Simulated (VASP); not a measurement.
# HW5S10 (a cell with a defect) in VASP: relaxation of the atoms with PBE

Aim: the relaxation of the atoms of HW5S10 (a cell with a defect) with PBE.

Program: VASP 6.6.1. These are calculated values, not measurements. Logs are shortened: lines on timing, memory, paths and dates and some standing lists are left out, and cuts for length are marked.

## 1. The cell of the first run

The cell holds a defect, 16 atoms: a = 5.521 Å, b = 7.698 Å, c = 8.434 Å, α = 85.51°, β = 70.89°, γ = 76.17°.

## 2. Relaxation of the atoms, PBE (with an interstitial atom)

The input, INCAR:

```
SYSTEM = HW5S10
ALGO     = Normal         ! electronic algorithm
EDIFF    = 1E-6           ! SCF threshold, eV
EDIFFG   = -0.025         ! ionic threshold
ENCUT    = 520            ! plane-wave cutoff, eV
GGA      = PE             ! functional
IBRION   = 2              ! ionic algorithm
ISIF     = 2              ! what is computed and relaxed
ISMEAR   = 0              ! smearing method
LASPH    = .TRUE.         ! aspherical terms in the spheres
LCHARG   = .FALSE.        ! write CHGCAR
LREAL    = Auto         
LWAVE    = .FALSE.        ! write WAVECAR
NELECT   = 130.0        
NELM     = 100            ! most SCF steps
NSW      = 65             ! ionic steps
PREC     = Accurate       ! precision mode
SIGMA    = 0.01           ! smearing width, eV
```

The input, KPOINTS:

```
k-points
0
G
  1 1 1
  0 0 0
```

The input, POSCAR:

```
HW5S10
1.0
    4.7816209890     -2.7606701652      0.0000000000
    1.5938736630     -0.9202233884     -7.4744493696
    6.3754946520      5.5213403304      0.0000000000
W S H
5 10 1
Direct
   -0.0001228760      0.9853687120      1.0016098966
    0.3944754028      0.9904965566      0.2041570598
    0.8002986669      0.9926510899      0.4069882218
    0.2004441487      1.0003982201      0.5957160258
    0.5963281953      0.9852334191      0.8032267683
    0.4021954833      0.7761044559      1.0059436713
    0.8006584137      0.7804015996      0.2070260300
    0.2014884826      0.7778003414      0.4071147967
    0.5954002481      0.7787333339      0.6013693165
   -0.0122756967      0.7567628642      0.8156215493
    0.2589886009      0.1991129196      1.0003659064
    0.6626977035      0.2004379366      0.2016002163
    0.0595122930      0.2102733977      0.3988857966
    0.4628379556      0.2076981231      0.6012861051
    0.8588227759      0.1992376183      0.8036757456
    0.8930002023      0.6287894120      0.9391628941
```

Potentials or basis: VASP PAW PBE potentials, release 64 (W_sv, S, H).

Run with:

```bash
$ cat potpaw_PBE.64/W_sv/POTCAR potpaw_PBE.64/S/POTCAR potpaw_PBE.64/H/POTCAR > POTCAR
$ mpirun -np 1 vasp_gam > vasp.out
```

OUTCAR:

```text
SYSTEM = HW5S10
   EDIFF = 1E-6
   EDIFFG = -0.025
   ENCUT = 520
   GGA = PE
   IBRION = 2
   ISIF = 2
   ISMEAR = 0
   LASPH = .TRUE.
   LREAL = Auto
   NELECT = 130.0
   NELM = 100
   NSW = 65
   PREC = Accurate

 ion  position               nearest neighbor table
   1  1.000  0.985  0.002-   7 2.42   6 2.42  11 2.42  15 2.43  12 2.44  10 2.47   5 3.17   2 3.19
                             5 3.19   2 3.21   3 3.23   4 3.24
   2  0.394  0.990  0.204-   6 2.42  12 2.43  11 2.43  13 2.44   7 2.44   8 2.44   4 3.12   3 3.16
                             1 3.19   5 3.20   1 3.21   3 3.24
   3  0.800  0.993  0.407-  14 2.42   8 2.43  13 2.43   9 2.44   7 2.44  12 2.45   4 3.13   4 3.16
                             5 3.16   2 3.16   1 3.23   2 3.24
   4  0.200  0.000  0.596-  13 2.41  14 2.41  15 2.42   8 2.43   9 2.44  10 2.72   2 3.12   3 3.13
                             3 3.16   5 3.19   1 3.24   5 3.25
   5  0.596  0.985  0.803-   6 2.42   9 2.42  11 2.42  15 2.44  10 2.46  14 2.48   3 3.16   1 3.17
                             4 3.19   1 3.19   2 3.20   4 3.25
   6  0.402  0.776  0.006-   5 2.42   1 2.42   2 2.42
   7  0.801  0.780  0.207-   1 2.42   2 2.44   3 2.44
   8  0.201  0.778  0.407-   4 2.43   3 2.43   2 2.44
   9  0.595  0.779  0.601-   5 2.42   3 2.44   4 2.44
  10  0.988  0.757  0.816-  16 1.43   5 2.46   1 2.47   4 2.72
  11  0.259  0.199  0.000-   1 2.42   5 2.42   2 2.43
  12  0.663  0.200  0.202-   2 2.43   1 2.44   3 2.45
  13  0.060  0.210  0.399-   4 2.41   3 2.43   2 2.44
  14  0.463  0.208  0.601-   4 2.41   3 2.42   5 2.48
  15  0.859  0.199  0.804-   4 2.42   1 2.43   5 2.44
  16  0.893  0.629  0.939-  10 1.43

  LATTYP: Found a base centered monoclinic cell.
 ALAT       =     5.5213403303
 B/A-ratio  =     2.8867513460
 C/A-ratio  =     1.3941729625
 COS(beta)  =    -0.2390903728

  Lattice vectors:

 A1 = (  -6.3754946520,  -5.5213403304,   0.0000000000)
 A2 = (   1.5938736630,   8.2820104956,   0.0000000000)
 A3 = (   1.5938736630,  -0.9202233884,  -7.4744493696)

Analysis of symmetry for initial positions (statically):
=====================================================================
 Subroutine PRICEL returns:
 Original cell was already a primitive cell.

 Routine SETGRP: Setting up the symmetry group for a
 base centered monoclinic supercell.

 Subroutine GETGRP returns: Found  1 space group operations
 (whereof  1 operations were pure point group operations)
 out of a pool of  4 trial point group operations.

The static configuration has the point symmetry C_1 .

Analysis of symmetry for dynamics (positions and initial velocities):
=====================================================================
 Subroutine PRICEL returns:
 Original cell was already a primitive cell.

 Routine SETGRP: Setting up the symmetry group for a
 base centered monoclinic supercell.

 Subroutine GETGRP returns: Found  1 space group operations
 (whereof  1 operations were pure point group operations)
 out of a pool of  4 trial point group operations.

The dynamic configuration has the point symmetry C_1 .

 Subroutine INISYM returns: Found  1 space group operations
 (whereof  1 operations are pure point group operations),
 and found     1 'primitive' translations

----------------------------------------------------------------------------------------

                                     Primitive cell

  volume of cell :     328.8877

  direct lattice vectors                    reciprocal lattice vectors
     4.781620989 -2.760670165  0.000000000     0.125480460 -0.144892354  0.044596373
     1.593873663 -0.920223388 -7.474449370     0.000000000  0.000000000 -0.133789120
     6.375494652  5.521340330  0.000000000     0.062740230  0.108669266  0.000000000

  length of vectors
     5.521340330  7.697703405  8.433986667     0.196794250  0.133789120  0.125480460

  position of ions in fractional coordinates (direct lattice)
     0.999877124  0.985368712  0.001609897
     0.394475403  0.990496557  0.204157060
     0.800298667  0.992651090  0.406988222
     0.200444149  0.000398220  0.595716026
     0.596328195  0.985233419  0.803226768
     0.402195483  0.776104456  0.005943671
[... 8 lines left out ...]
     0.858822776  0.199237618  0.803675746
     0.893000202  0.628789412  0.939162894

  ion indices of the primitive-cell ions
   primitive index   ion index
                 1           1
                 2           2
                 3           3
                 4           4
                 5           5
                 6           6
[... 8 lines left out ...]
                15          15
                16          16

----------------------------------------------------------------------------------------

 KPOINTS: k-points

Automatic generation of k-mesh.
 Grid dimensions read from file:
 generate k-points for:    1    1    1

 Generating k-lattice:

  Cartesian coordinates                     Fractional coordinates (reciprocal lattice)
     0.125480460 -0.144892354  0.044596373     1.000000000  0.000000000  0.000000000
     0.000000000  0.000000000 -0.133789120     0.000000000  1.000000000  0.000000000
     0.062740230  0.108669266  0.000000000     0.000000000 -0.000000000  1.000000000

  Length of vectors
     0.196794250  0.133789120  0.125480460

  Shift w.r.t. Gamma in fractional coordinates (k-lattice)
     0.000000000  0.000000000  0.000000000

 Subroutine IBZKPT returns following result:
 ===========================================

 Found      1 irreducible k-points:

 Following reciprocal coordinates:
            Coordinates               Weight
  0.000000  0.000000  0.000000      1.000000
   k-points           NKPTS =      1   k-points in BZ     NKDIM =      1   number of bands    NBANDS=     78
   number of dos      NEDOS =    301   number of ions     NIONS =     16
   total plane-waves  NPLWV = 161280
   dimension x,y,z NGX =    42 NGY =   60 NGZ =   64
   dimension x,y,z NGXF=    84 NGYF=  120 NGZF=  128
   ions per type =               5  10   1
   NGX,Y,Z   is equivalent  to a cutoff of  12.65, 12.96, 12.62 a.u.
   NGXF,Y,Z  is equivalent  to a cutoff of  25.29, 25.92, 25.23 a.u.
 SYSTEM =  HW5S10
   PREC   = accura    normal or accurate (medium, high low for compatibility)
   ISTART =      0    job   : 0-new  1-cont  2-samecut
   ICHARG =      2    charge: 1-file 2-atom 10-const
   ISPIN  =      1    spin polarized calculation?
   LNONCOLLINEAR =      F non collinear calculations
   LSORBIT =      F    spin-orbit coupling
   LASPH  =      T    aspherical Exc in radial PAW
   ENCUT  =  520.0 eV  38.22 Ry    6.18 a.u.  10.27 14.31 15.68*2*pi/ulx,y,z
   NELM   =    100;   NELMIN=  2; NELMDL= -5     # of ELM steps
   EDIFF  = 0.1E-05   stopping-criterion for ELM
   LREAL  =      T    real-space projection
   EDIFFG = -.3E-01   stopping-criterion for IOM
   NSW    =     65    number of steps for IOM
   IBRION =      2    ionic relax: 0-MD 1-quasi-New 2-CG
   NFREE  =      1    steps in history (QN), initial steepest desc. (CG)
   ISIF   =      2    stress and relaxation
   ISYM   =      2    0-nonsym 1-usesym 2-fastsym
   POTIM  = 0.5000    time-step for ionic-motion
   TEBEG  =    0.0;   TEEND  =   0.0 temperature during run
   PSTRESS=    0.0 pullay stress
   NELECT =     130.0000    total number of electrons
   NUPDOWN=      -1.0000    fix difference up-down
   EMIN   =  10.00;   EMAX   =-10.00  energy-range for DOS
   EFERMI =   0.00;   METHOD = LEGACY
   ISMEAR =     0;   SIGMA  =   0.01  broadening in eV -4-tet -1-fermi 0-gaus
   EFERMI_NEDOS =   21; number of points for ismear=-14 and -15
   IALGO  =     38    algorithm
   IMIX   =      4    mixing-type and parameters
     AMIX     =   0.40;   BMIX     =  1.00
     AMIX_MAG =   1.60;   BMIX_MAG =  1.00
  volume/ion in A,a.u.               =      20.56       138.72
  Fermi-wavevector in a.u.,A,eV,Ry     =   1.201453  2.270417 19.639860  1.443489
  Thomas-Fermi vector in A             =   2.337261
   LORBIT       =      0    0 simple, 1 ext, 2 COOP (PROOUT), +10 PAW based schemes
   GGA     = PE    functional components
   LHFCALC =     F    Hartree Fock is set to
   AEXX    =    0.0000 exact exchange contribution
   IVDW    =     0    specifies the selected vdW correction
   LEPSILON=     F    determine dielectric tensor
   LRPA    =     F    only Hartree local field effects (RPA)
 conjugate gradient relaxation of ions
 non-spin polarized calculation
 Gauss-broadening in eV      SIGMA  =   0.01
  energy-cutoff  :      520.00
  volume of cell :      328.89
 maximum number of plane-waves:      4444
 NGX is ok and might be reduce to    42
   NGX = 21   NGY = 29   NGZ = 31

--------------------------------------- Ionic step        1  -------------------------------------------

 number of electron     130.0000000 magnetization

 Free energy of the ion-electron system (eV)
  ---------------------------------------------------
  ext. energy  EPLUGINS =         0.00000000
  ---------------------------------------------------
  free energy    TOTEN  =      -125.36442722 eV

  energy without entropy =     -125.36442722  energy(sigma->0) =     -125.36442722

------------------------ aborting loop because EDIFF is reached ----------------------------------------

  FORCE on cell =-STRESS in cart. coord.  units (eV):
  Direction    XX          YY          ZZ          XY          YZ          ZX
  --------------------------------------------------------------------------------------
  -------------------------------------------------------------------------------------
  Total      -17.5019062    -17.9908269    -10.0214310     -1.4457461     -0.7531266     -0.8115086
  in kB      -85.2605860    -87.6423644    -48.8194298     -7.0429563     -3.6688582     -3.9532667
  external PRESSURE =     -73.9074601 kB  Pullay stress =       0.0000000 kB
[... 131 lines left out ...]
  FREE ENERGIE OF THE ION-ELECTRON SYSTEM (eV)
  ---------------------------------------------------
  free  energy   TOTEN  =      -125.4086211001 eV

  energy  without entropy=     -125.4086211001  energy(sigma->0) =     -125.40862110

[... ionic steps 4 to 34 ...]

--------------------------------------- Ionic step       35  -------------------------------------------

 number of electron     130.0000000 magnetization

------------------------ aborting loop because EDIFF is reached ----------------------------------------
[... 95 lines left out ...]
--------------------------------------- Ionic step       37  -------------------------------------------

 number of electron     130.0000000 magnetization

 Free energy of the ion-electron system (eV)
  ---------------------------------------------------
  ext. energy  EPLUGINS =         0.00000000
  ---------------------------------------------------
  free energy    TOTEN  =      -125.87414167 eV

  energy without entropy =     -125.87414167  energy(sigma->0) =     -125.87414167

 E-fermi :   4.4546     XC(G=0):  -9.4887

 val. band max:        4.2806582478   @ k =   0.0000   0.0000   0.0000
 cond. band min:       6.2396365413   @ k =   0.0000   0.0000   0.0000
 fundamental gap:      1.9589782935
 Fermi energy:         4.4545595686

 k-point     1 :       0.0000    0.0000    0.0000
  band No.  band energies     occupation
      1     -69.5230      2.00000
      2     -69.5176      2.00000
      3     -69.4794      2.00000
      4     -69.4354      2.00000
      5     -69.4284      2.00000
      6     -33.9014      2.00000
[... 69 lines left out ...]
     76       7.7238      0.00000
     77       7.7538      0.00000
 [bands above 77 left out]

------------------------ aborting loop because EDIFF is reached ----------------------------------------

  FORCE on cell =-STRESS in cart. coord.  units (eV):
  Direction    XX          YY          ZZ          XY          YZ          ZX
  --------------------------------------------------------------------------------------
  -------------------------------------------------------------------------------------
  Total      -13.9037168    -14.7246042     -8.6246177     -0.7299466      0.4952568     -0.9354530
  in kB      -67.7319960    -71.7309514    -42.0148499     -3.5559369      2.4126451     -4.5570621
  external PRESSURE =     -60.4925991 kB  Pullay stress =       0.0000000 kB
[... 31 lines left out ...]
  FREE ENERGIE OF THE ION-ELECTRON SYSTEM (eV)
  ---------------------------------------------------
  free  energy   TOTEN  =      -125.8741416674 eV

  energy  without entropy=     -125.8741416674  energy(sigma->0) =     -125.87414167

 reached required accuracy - stopping structural energy minimisation
```

Run time: 10 min. Hardware: 1 thread of Intel Xeon 6975P-C (Granite Rapids), shared host; peak memory 0.41 GiB.

Results:

- Free energy: -125.8741 eV
- Energy gained by relaxing: 31.9 meV/atom
- Ionic steps: 37
- Largest force after relaxing: 0.018 eV/Å

Forces in eV/Å, atoms in the order of the input:
```
W    0.003 -0.002  0.000
W   -0.007  0.003  0.010
W   -0.002 -0.003 -0.007
W   -0.009 -0.008 -0.005
W    0.000  0.003 -0.004
S    0.006 -0.006  0.005
S   -0.002 -0.005 -0.001
S    0.006  0.008 -0.012
S   -0.010  0.004 -0.002
S    0.007  0.005 -0.007
S   -0.003 -0.009  0.012
S   -0.004  0.005  0.009
S    0.002  0.005  0.003
S   -0.001  0.000  0.006
S    0.006  0.015 -0.001
H    0.008 -0.016 -0.004
```

The path:
| step | energy change (eV) | largest force (eV/Å) | pressure (GPa) |
| --- | --- | --- | --- |
| 1 | 0.0000 | 0.7071 | -7.39 |
| 2 | -0.0432 | 0.5583 | -7.02 |
| 3 | -0.0442 | 0.4623 | -7.07 |
| 4 | -0.0706 | 0.3436 | -6.84 |
| 5 | -0.0944 | 0.5191 | -6.35 |
| 6 | -0.1126 | 0.4225 | -6.32 |
| 7 | -0.1379 | 0.5393 | -6.20 |
| 8 | -0.1609 | 0.4847 | -6.25 |
| 9 | -0.2039 | 0.4627 | -6.39 |
| 10 | -0.1423 | 0.7970 | -6.63 |
| 11 | -0.2089 | 0.4591 | -6.44 |
| 12 | -0.2498 | 0.4588 | -6.35 |
| 13 | -0.2754 | 0.5690 | -6.17 |
| 14 | -0.3035 | 0.4644 | -6.08 |
| 15 | -0.3522 | 0.4410 | -5.81 |
| 16 | -0.3569 | 0.5288 | -5.70 |
| 17 | -0.3855 | 0.3853 | -5.80 |
| 18 | -0.4064 | 0.4946 | -5.97 |
| 19 | -0.4359 | 0.3150 | -6.08 |
| 20 | -0.4625 | 0.3174 | -6.30 |
| 21 | -0.4828 | 0.2235 | -6.15 |
| 22 | -0.4854 | 0.3041 | -6.07 |
| 23 | -0.4982 | 0.1763 | -5.88 |
| 24 | -0.4991 | 0.2113 | -5.81 |
| 25 | -0.5044 | 0.1702 | -5.89 |
| 26 | -0.5044 | 0.1759 | -5.89 |
| 27 | -0.5073 | 0.0765 | -6.02 |
| 28 | -0.5074 | 0.0986 | -6.07 |
| 29 | -0.5085 | 0.0496 | -6.06 |
| 30 | -0.5085 | 0.0501 | -6.06 |
| 31 | -0.5089 | 0.0370 | -6.02 |
| 32 | -0.5090 | 0.0526 | -6.01 |
| 33 | -0.5093 | 0.0300 | -6.00 |
| 34 | -0.5093 | 0.0346 | -6.00 |
| 35 | -0.5095 | 0.0302 | -6.03 |
| 36 | -0.5096 | 0.0478 | -6.04 |
| 37 | -0.5097 | 0.0182 | -6.05 |

Final structure:
```
W S H
1.0
     4.78162   -2.76067    0.00000
     1.59387   -0.92022   -7.47445
     6.37549    5.52134    0.00000
W S H
5 10 1
Direct
  0.98736 0.99054 0.01836
  0.38656 0.99077 0.21043
  0.78507 0.99048 0.41355
  0.19419 0.98998 0.60563
  0.58102 0.98733 0.81204
  0.39059 0.77570 0.01436
  0.78877 0.77770 0.21469
  0.19186 0.77748 0.40903
  0.59373 0.77534 0.60979
  0.99100 0.79307 0.81223
  0.24753 0.20387 0.01168
  0.64731 0.20366 0.21339
  0.04868 0.20331 0.41078
  0.44729 0.20356 0.61233
  0.85081 0.19780 0.81166
  0.04298 0.60891 0.81381
```

Caveat: the k points lie up to 1.24 Å⁻¹ apart; the cell carries a net charge on a neutralising background, which shifts energy and pressure; the cell differs from its parent crystal (with an interstitial atom); the cell is charged against a uniform background, so pressure and absolute levels hang on convention; spin-orbit coupling is left out, which moves the levels of the heavy elements.
